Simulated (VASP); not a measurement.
# TiAl3 (I4/mmm) in VASP: a series of runs

Runs on TiAl3. Level: PBE. Tasks: single point.

Program: VASP 6.6.1. These are calculated values, not measurements. Logs are shortened: lines on timing, memory, paths and dates and some standing lists are left out, and cuts for length are marked.

### 1 The cell of the first run

The structure is tetragonal, space group I4/mmm (No. 139). Conventional cell: a = 3.730 Å, b = 3.730 Å, c = 8.364 Å, α = 90.00°, β = 90.00°, γ = 90.00°. Within 3.5 Å of Ti (site symmetry 4/mmm) lie 12 Al at 2.64 to 2.80 Å. Al (site symmetry 4/mmm) has 4 Ti at 2.64 Å and 8 Al at 2.80 Å within 3.5 Å. Within 3.5 Å of Al (site symmetry -4m2) lie 8 Al at 2.64 to 2.80 Å and 4 Ti at 2.80 Å.

### 2 Single point, PBE (equal strain along all axes, cell held: -3.0 %)

INCAR

```
PREC = Accurate
ENCUT = 520
EDIFF = 1E-6
ISMEAR = 0
SIGMA = 0.1
LREAL = False
LASPH = True
NELM = 60
ALGO = Fast
ISIF = 2
LWAVE = False
LCHARG = False
GGA = PE
NBANDS = 31
```

KPOINTS

```
regular mesh
0
Gamma
  10 10 4
```

POSCAR

```
TiAl3
1.0
    3.7299864528      0.0000000000      0.0000000000
    0.0000000000      3.7299864528      0.0000000000
    0.0000000000      0.0000000000      8.3641253048
Ti Al
2 6
Direct
    0.0000000000      0.0000000000      0.0000000000
    0.5000000000      0.5000000000      0.5000000000
    0.5000000000      0.5000000000      0.0000000000
    0.0000000000      0.5000000000      0.2500000000
    0.5000000000      0.0000000000      0.2500000000
    0.0000000000      0.0000000000      0.5000000000
    0.5000000000      0.0000000000      0.7500000000
    0.0000000000      0.5000000000      0.7500000000
```

Potentials or basis: VASP PAW PBE potentials, release 64 (Ti_sv, Al).

Started as:

```bash
$ cat potpaw_PBE.64/Ti_sv/POTCAR potpaw_PBE.64/Al/POTCAR > POTCAR
$ mpirun -np 1 vasp_std > vasp.out
```

OUTCAR:

```text
PREC = Accurate
   ENCUT = 520
   EDIFF = 1E-6
   ISMEAR = 0
   LREAL = False
   LASPH = True
   NELM = 60
   ISIF = 2
   GGA = PE

 ion  position               nearest neighbor table
   1  0.000  0.000  0.000-   3 2.64   3 2.64   3 2.64   3 2.64   8 2.80   4 2.80   4 2.80   8 2.80
                             5 2.80   5 2.80   7 2.80   7 2.80
   2  0.500  0.500  0.500-   6 2.64   6 2.64   6 2.64   6 2.64   8 2.80   5 2.80   5 2.80   7 2.80
                             4 2.80   4 2.80   8 2.80   7 2.80
   3  0.500  0.500  0.000-   1 2.64   1 2.64   1 2.64   1 2.64   8 2.80   4 2.80   5 2.80   7 2.80
                             5 2.80   4 2.80   8 2.80   7 2.80
   4  0.000  0.500  0.250-   5 2.64   5 2.64   5 2.64   5 2.64   6 2.80   1 2.80   2 2.80   6 2.80
                             2 2.80   3 2.80   3 2.80   1 2.80
   5  0.500  0.000  0.250-   4 2.64   4 2.64   4 2.64   4 2.64   6 2.80   2 2.80   3 2.80   2 2.80
                             1 2.80   3 2.80   6 2.80   1 2.80
   6  0.000  0.000  0.500-   2 2.64   2 2.64   2 2.64   2 2.64   8 2.80   4 2.80   4 2.80   8 2.80
                             5 2.80   5 2.80   7 2.80   7 2.80
   7  0.500  0.000  0.750-   8 2.64   8 2.64   8 2.64   8 2.64   1 2.80   2 2.80   3 2.80   2 2.80
                             1 2.80   6 2.80   3 2.80   6 2.80
   8  0.000  0.500  0.750-   7 2.64   7 2.64   7 2.64   7 2.64   1 2.80   1 2.80   6 2.80   2 2.80
                             2 2.80   3 2.80   3 2.80   6 2.80

  LATTYP: Found a simple tetragonal cell.
 ALAT       =     3.7299864528
 C/A-ratio  =     2.2424009874

  Lattice vectors:

 A1 = (   3.7299864528,   0.0000000000,   0.0000000000)
 A2 = (   0.0000000000,   3.7299864528,   0.0000000000)
 A3 = (   0.0000000000,   0.0000000000,   8.3641253048)

Analysis of symmetry for initial positions (statically):
=====================================================================
 Subroutine PRICEL returns following result:

  LATTYP: Found a body centered tetragonal cell.
 ALAT       =     3.7299864528
 C/A-ratio  =     2.2424009874

  Lattice vectors:

 A1 = (   1.8649932264,  -1.8649932264,  -4.1820626524)
 A2 = (  -1.8649932264,   1.8649932264,  -4.1820626524)
 A3 = (   1.8649932264,   1.8649932264,   4.1820626524)

   2 primitive cells build up your supercell.

 Routine SETGRP: Setting up the symmetry group for a
 simple tetragonal supercell.

 Subroutine GETGRP returns: Found 16 space group operations
 (whereof 16 operations were pure point group operations)
 out of a pool of 16 trial point group operations.

[... 130 lines left out ...]
   LREAL  =      F    real-space projection
   EDIFFG = 0.1E-04   stopping-criterion for IOM
   NSW    =      0    number of steps for IOM
   IBRION =     -1    ionic relax: 0-MD 1-quasi-New 2-CG
   NFREE  =      0    steps in history (QN), initial steepest desc. (CG)
   ISIF   =      2    stress and relaxation
   ISYM   =      2    0-nonsym 1-usesym 2-fastsym
   POTIM  = 0.5000    time-step for ionic-motion
   TEBEG  =    0.0;   TEEND  =   0.0 temperature during run
   PSTRESS=    0.0 pullay stress
   NELECT =      42.0000    total number of electrons
   NUPDOWN=      -1.0000    fix difference up-down
   EMIN   =  10.00;   EMAX   =-10.00  energy-range for DOS
   EFERMI =   0.00;   METHOD = LEGACY
   ISMEAR =     0;   SIGMA  =   0.10  broadening in eV -4-tet -1-fermi 0-gaus
   EFERMI_NEDOS =   21; number of points for ismear=-14 and -15
   IALGO  =     68    algorithm
   IMIX   =      4    mixing-type and parameters
     AMIX     =   0.40;   BMIX     =  1.00
     AMIX_MAG =   1.60;   BMIX_MAG =  1.00
  volume/ion in A,a.u.               =      14.55        98.16
  Fermi-wavevector in a.u.,A,eV,Ry     =   1.165591  2.202648 18.484913  1.358603
  Thomas-Fermi vector in A             =   2.302115
   LORBIT       =      0    0 simple, 1 ext, 2 COOP (PROOUT), +10 PAW based schemes
   GGA     = PE    functional components
   LHFCALC =     F    Hartree Fock is set to
   AEXX    =    0.0000 exact exchange contribution
   IVDW    =     0    specifies the selected vdW correction
   LEPSILON=     F    determine dielectric tensor
   LRPA    =     F    only Hartree local field effects (RPA)
 non-spin polarized calculation
 RMM-DIIS sequential band-by-band and
 Gauss-broadening in eV      SIGMA  =   0.10
  energy-cutoff  :      520.00
  volume of cell :      116.37
 maximum number of plane-waves:      3160
 NGX is ok and might be reduce to    28

 number of electron      41.9999997 magnetization

 Free energy of the ion-electron system (eV)
  ---------------------------------------------------
  ext. energy  EPLUGINS =         0.00000000
  ---------------------------------------------------
  free energy    TOTEN  =       -40.95760414 eV

  energy without entropy =      -40.94168323  energy(sigma->0) =      -40.94964368

 E-fermi :   9.1134     XC(G=0): -11.0873

 val. band max:        9.1097601825   @ k =   0.2000   0.0000   0.2500
 cond. band min:       9.1313312135   @ k =   0.2000   0.2000   0.0000
 fundamental gap:      0.0215710310
 Fermi energy:         9.1134341322

 k-point     1 :       0.0000    0.0000    0.0000
  band No.  band energies     occupation
      1     -47.1183      2.00000
      2     -47.1182      2.00000
      3     -23.4571      2.00000
      4     -23.4571      2.00000
      5     -23.4568      2.00000
      6     -23.4568      2.00000
[... 805 lines left out ...]
     30      13.2887      0.00000
     31      13.7498      0.00000

 [... further k-points ...]
[... 5 lines left out ...]
  --------------------------------------------------------------------------------------
  -------------------------------------------------------------------------------------
  Total        8.5165399      8.5165399      8.2286890      0.0000000      0.0000000      0.0000000
  in kB      117.2569869    117.2569869    113.2938128      0.0000000      0.0000000      0.0000000
  external PRESSURE =     115.9359289 kB  Pullay stress =       0.0000000 kB

 VOLUME and BASIS-vectors are now :
 -----------------------------------------------------------------------------
  energy-cutoff  :      520.00
  volume of cell :      116.37
      direct lattice vectors                 reciprocal lattice vectors
     3.729986453  0.000000000  0.000000000     0.268097488  0.000000000  0.000000000
     0.000000000  3.729986453  0.000000000     0.000000000  0.268097488  0.000000000
     0.000000000  0.000000000  8.364125305     0.000000000  0.000000000  0.119558228

 POSITION                                       TOTAL-FORCE (eV/Angst)
 -----------------------------------------------------------------------------------
      0.00000      0.00000      0.00000        -0.000000      0.000000     -0.000000
      1.86499      1.86499      4.18206         0.000000      0.000000      0.000000
      1.86499      1.86499      0.00000         0.000000     -0.000000     -0.000000
      0.00000      1.86499      2.09103        -0.000000      0.000000     -0.000000
      1.86499      0.00000      2.09103        -0.000000      0.000000     -0.000000
      0.00000      0.00000      4.18206         0.000000     -0.000000     -0.000000
      1.86499      0.00000      6.27309        -0.000000      0.000000     -0.000000
      0.00000      1.86499      6.27309        -0.000000      0.000000      0.000000
 -----------------------------------------------------------------------------------
    total drift:                                0.000000      0.000000      0.000000

  FREE ENERGIE OF THE ION-ELECTRON SYSTEM (eV)
  ---------------------------------------------------
  free  energy   TOTEN  =       -40.9576041367 eV

  energy  without entropy=      -40.9416832321  energy(sigma->0) =      -40.94964368
```

Wall time 5.1 min (1 thread of Intel Xeon 6975P-C (Granite Rapids), shared host); peak memory 0.32 GiB.

Results:

```
Free energy            : -40.9576 eV
Pressure               : 11.6 GPa
Band gap on the k mesh : zero (bands 21 and 22 overlap by 2.30 eV)
```

Caveat: the cell differs from its parent crystal (equal strain along all axes, cell held: -3.0 %); the cell stands under pressure.

### 3 Single point, PBE (equal strain along all axes, cell held: -2.0 %)

INCAR

```
PREC     = Accurate       # precision mode
ENCUT    = 520            # plane-wave cutoff, eV
EDIFF    = 1E-6           # SCF threshold, eV
ISMEAR   = 0              # smearing method
SIGMA    = 0.1            # smearing width, eV
LREAL    = False          # projectors in reciprocal space
LASPH    = True           # aspherical terms in the spheres
NELM     = 100            # most SCF steps
ALGO     = Fast           # electronic algorithm
ISIF     = 2              # what is computed and relaxed
LWAVE    = False          # write WAVECAR
LCHARG   = True           # write CHGCAR
GGA      = PE             # functional
LELF     = True           # ELF
LVHAR    = True         
NBANDS   = 31             # bands
```

KPOINTS is that of step 2.

Changes to POSCAR since step 2:

```diff
@@ -2,5 +2,5 @@
 1.0
-    3.7299864528      0.0000000000      0.0000000000
-    0.0000000000      3.7299864528      0.0000000000
-    0.0000000000      0.0000000000      8.3641253048
+    3.7684399214      0.0000000000      0.0000000000
+    0.0000000000      3.7684399214      0.0000000000
+    0.0000000000      0.0000000000      8.4503534007
 Ti Al
```

Potentials or basis: VASP PAW PBE potentials, release 64 (Ti_sv, Al).

Started as:

```bash
$ cat potpaw_PBE.64/Ti_sv/POTCAR potpaw_PBE.64/Al/POTCAR > POTCAR
$ mpirun -np 1 vasp_std > vasp.out
```

Run time: 5.8 min. Hardware: 1 thread of Intel Xeon 6975P-C (Granite Rapids), shared host; peak memory 0.33 GiB.

Results (log left out):

| Property | Result |
| --- | --- |
| Free energy | -41.1702 eV |
| Pressure | 7.2 GPa |
| Band gap on the k mesh | zero (bands 21 and 22 overlap by 2.24 eV) |

Stress tensor (GPa, compression positive):
```
7.28 0.00 0.00
0.00 7.28 0.00
0.00 0.00 7.05
```

Levels at points of the mesh, in eV from the Fermi level:
| k point | band 17 | band 18 | band 19 | band 20 | band 21 | band 22 | band 23 | band 24 | band 25 | band 26 |
| --- | --- | --- | --- | --- | --- | --- | --- | --- | --- | --- |
| (0.00, 0.00, 0.00) | -1.26 | -0.90 | -0.90 | -0.25 | 0.73 | 0.73 | 0.88 | 1.00 | 1.84 | 1.84 |
| (0.50, 0.00, 0.00) | -1.06 | -1.06 | -1.03 | -1.03 | 0.26 | 0.26 | 1.94 | 1.94 | 2.50 | 2.50 |
| (0.50, 0.50, 0.00) | -2.75 | -2.75 | -2.23 | -2.23 | -1.04 | -1.04 | 1.90 | 1.90 | 2.08 | 2.08 |
| (0.00, 0.00, 0.50) | -1.12 | -1.12 | -0.23 | -0.23 | 0.94 | 0.94 | 1.26 | 1.26 | 1.26 | 1.26 |
| (0.50, 0.00, 0.50) | -1.09 | -1.09 | -0.28 | -0.28 | 0.54 | 0.54 | 1.94 | 1.94 | 2.17 | 2.17 |
| (0.50, 0.50, 0.50) | -1.87 | -1.87 | -1.87 | -1.87 | -1.16 | -1.16 | 0.90 | 0.90 | 1.90 | 1.90 |

Caveat: the cell differs from its parent crystal (equal strain along all axes, cell held: -2.0 %); the cell stands under pressure.

### 4 Single point, PBE

This run uses another cell than the first one, of 15.94 Å³/atom.

INCAR

```
ALGO = Fast ; EDIFF = 1E-6
ENCUT = 520 ; GGA = PE
ISIF = 2 ; ISMEAR = 0
LASPH = True ; LCHARG = True
LELF = True ; LREAL = False
LVHAR = True ; LWAVE = False
NBANDS = 31 ; NELM = 80
PREC = Accurate ; SIGMA = 0.1
```

KPOINTS

```
k-points
0
Gamma
  10 10 4
```

Changes to POSCAR since step 3:

```diff
@@ -2,5 +2,5 @@
 1.0
-    3.7684399214      0.0000000000      0.0000000000
-    0.0000000000      3.7684399214      0.0000000000
-    0.0000000000      0.0000000000      8.4503534007
+    3.8453468585      0.0000000000      0.0000000000
+    0.0000000000      3.8453468585      0.0000000000
+    0.0000000000      0.0000000000      8.6228095926
 Ti Al
```

Started as:

```bash
$ cat potpaw_PBE.64/Ti_sv/POTCAR potpaw_PBE.64/Al/POTCAR > POTCAR
$ mpirun -np 1 vasp_std > vasp.out
```

Wall time 8.2 min (1 thread of Intel Xeon 6975P-C (Granite Rapids), shared host); peak memory 0.36 GiB.

Results (log left out):

```
Free energy            : -41.3308 eV
Pressure               : 0.0 GPa
Band gap on the k mesh : zero (bands 21 and 22 overlap by 2.12 eV)
```

Stress tensor (GPa, compression positive):
```
-0.07  0.00  0.00
 0.00 -0.07  0.00
 0.00  0.00  0.03
```

Levels at points of the mesh, in eV from the Fermi level:
```tsv
k point	band 18	band 19	band 20	band 21	band 22	band 23	band 24	band 25
(0.00, 0.00, 0.00)	-0.92	-0.92	-0.22	0.71	0.71	0.82	0.94	1.72
(0.50, 0.00, 0.00)	-1.03	-0.99	-0.99	0.25	0.25	1.78	1.78	2.37
(0.50, 0.50, 0.00)	-2.69	-2.19	-2.19	-0.97	-0.97	1.74	1.74	1.92
(0.00, 0.00, 0.50)	-1.08	-0.23	-0.23	0.88	0.88	1.17	1.17	1.17
(0.50, 0.00, 0.50)	-1.04	-0.25	-0.25	0.51	0.51	1.78	1.78	2.07
(0.50, 0.50, 0.50)	-1.81	-1.81	-1.81	-1.16	-1.16	0.85	0.85	1.74
```

### 5 Single point, PBE (equal strain along all axes, cell held: +1.0 %)

INCAR

```
  ALGO = Fast
  EDIFF = 1E-7
  ENCUT = 520
  GGA = PE
  ISIF = 2
  ISMEAR = 0
  LASPH = T
  LCHARG = F
  LREAL = F
  LWAVE = F
  NBANDS = 31
  NELM = 80
  PREC = Accurate
  SIGMA = 0.1
```

KPOINTS is that of step 4.

Changes to POSCAR since step 4:

```diff
@@ -2,5 +2,5 @@
 1.0
-    3.8453468585      0.0000000000      0.0000000000
-    0.0000000000      3.8453468585      0.0000000000
-    0.0000000000      0.0000000000      8.6228095926
+    3.8838003271      0.0000000000      0.0000000000
+    0.0000000000      3.8838003271      0.0000000000
+    0.0000000000      0.0000000000      8.7090376885
 Ti Al
```

Started as:

```bash
$ cat potpaw_PBE.64/Ti_sv/POTCAR potpaw_PBE.64/Al/POTCAR > POTCAR
$ mpirun -np 1 vasp_std > vasp.out
```

It took 15 min on 1 thread of Intel Xeon 6975P-C (Granite Rapids), shared host; peak memory 0.37 GiB.

Results (log left out):

- Free energy: -41.2937 eV
- Pressure: -3.0 GPa
- Band gap on the k mesh: zero (bands 21 and 22 overlap by 2.06 eV)

Stress tensor (GPa, compression positive):
```
-3.09  0.00  0.00
 0.00 -3.09  0.00
 0.00  0.00 -2.84
```

Levels at points of the mesh, in eV from the Fermi level:
```tsv
k point	band 17	band 18	band 19	band 20	band 21	band 22	band 23	band 24	band 25	band 26
(0.00, 0.00, 0.00)	-1.17	-0.92	-0.92	-0.21	0.69	0.69	0.80	0.90	1.66	1.66
(0.50, 0.00, 0.00)	-1.01	-1.01	-0.96	-0.96	0.25	0.25	1.71	1.71	2.31	2.31
(0.50, 0.50, 0.00)	-2.66	-2.66	-2.17	-2.17	-0.93	-0.93	1.67	1.67	1.84	1.84
(0.00, 0.00, 0.50)	-1.07	-1.07	-0.23	-0.23	0.85	0.85	1.14	1.14	1.14	1.14
(0.50, 0.00, 0.50)	-1.02	-1.02	-0.23	-0.23	0.49	0.49	1.71	1.71	2.03	2.03
(0.50, 0.50, 0.50)	-1.78	-1.78	-1.78	-1.78	-1.16	-1.16	0.83	0.83	1.67	1.67
```

Caveat: the cell differs from its parent crystal (equal strain along all axes, cell held: +1.0 %); the cell stands under tension.

### 6 Single point, PBE (biaxial strain in the a-b plane: +3.0 %)

INCAR

```
ALGO = All
EDIFF = 1E-6
ENCUT = 550
GGA = PE
GGA_COMPAT = False
ISEARCH = 1
ISIF = 2
ISMEAR = 0
KPAR = 4
LASPH = True
LCHARG = False
LREAL = False
LWAVE = False
NBANDS = 31
NELM = 300
PREC = Accurate
SIGMA = 0.1
```

KPOINTS is that of step 5.

Changes to POSCAR since step 5:

```diff
@@ -2,5 +2,5 @@
 1.0
-    3.8838003271      0.0000000000      0.0000000000
-    0.0000000000      3.8838003271      0.0000000000
-    0.0000000000      0.0000000000      8.7090376885
+    3.9607072645      0.0000000000      0.0000000000
+    0.0000000000      3.9607072645      0.0000000000
+    0.0000000000      0.0000000000      8.4675990198
 Ti Al
```

Potentials or basis: VASP PAW PBE potentials, release 64 (Ti_sv, Al).

Started as:

```bash
$ cat potpaw_PBE.64/Ti_sv/POTCAR potpaw_PBE.64/Al/POTCAR > POTCAR
$ mpirun -np 4 vasp_std > vasp.out
```

Run time: 60 s. Hardware: 4 MPI ranks of Intel Xeon 6975P-C (Granite Rapids), shared host; peak memory 0.61 GiB.

Results (log left out):

* Free energy: -41.1573 eV
* Pressure: -4.0 GPa
* Band gap on the k mesh: zero (bands 21 and 22 overlap by 1.91 eV)

Stress tensor (GPa, compression positive):
```
-6.46  0.00  0.00
 0.00 -6.46  0.00
 0.00  0.00  0.91
```

Levels at points of the mesh, in eV from the Fermi level:
| k point | band 19 | band 20 | band 21 | band 22 | band 23 | band 24 |
| --- | --- | --- | --- | --- | --- | --- |
| (0.00, 0.00, 0.00) | -1.18 | -0.21 | 0.65 | 0.65 | 0.72 | 0.86 |
| (0.50, 0.00, 0.00) | -0.75 | -0.75 | 0.08 | 0.08 | 1.56 | 1.56 |
| (0.50, 0.50, 0.00) | -2.07 | -2.07 | -0.82 | -0.82 | 1.53 | 1.54 |
| (0.00, 0.00, 0.50) | 0.01 | 0.01 | 0.79 | 0.79 | 1.01 | 1.01 |
| (0.50, 0.00, 0.50) | -0.12 | -0.12 | 0.40 | 0.40 | 1.56 | 1.56 |
| (0.50, 0.50, 0.50) | -1.75 | -1.75 | -0.93 | -0.93 | 0.93 | 0.93 |

Caveat: the cell differs from its parent crystal (biaxial strain in the a-b plane: +3.0 %); the stress differs along the axes, from -6 to 1 GPa.

### 7 The runs side by side

| cell | cutoff (eV) | further INCAR settings | second try | gap on the mesh (eV) | pressure (GPa) |
| --- | --- | --- | --- | --- | --- |
| a = 3.730, b = 3.730, c = 8.364 Å, 8 atoms | 520 | ALGO = Fast; EDIFF = 1e-06; NBANDS = 31 | - | none | 11.6 |
| a = 3.768, b = 3.768, c = 8.450 Å, 8 atoms | 520 | ALGO = Fast; EDIFF = 1e-06; NBANDS = 31 | - | none | 7.2 |
| a = 3.845, b = 3.845, c = 8.623 Å, 8 atoms | 520 | ALGO = Fast; EDIFF = 1e-06; NBANDS = 31 | - | none | 0.0 |
| a = 3.884, b = 3.884, c = 8.709 Å, 8 atoms | 520 | ALGO = Fast; EDIFF = 1e-07; NBANDS = 31 | - | none | -3.0 |
| a = 3.961, b = 3.961, c = 8.468 Å, 8 atoms | 550 | ALGO = All; EDIFF = 1e-06; NBANDS = 31 | not_converged | none | -4.0 |

Alike in all rows: task single point; level PBE; potentials or basis VASP PAW PBE potentials, release 64 (Ti_sv, Al); no spin polarisation; k mesh 10 × 10 × 4; smearing gaussian 0.1 eV.

Caveats: the cell stands under pressure (at least some runs); the cell stands under tension (at least some runs); the stress differs along the axes, from -6 to 1 GPa (at least some runs).

Absolute energies hang on the potentials; compare differences alone.

The gap in the log of VASP goes by the Fermi energy; the results here count the filled bands.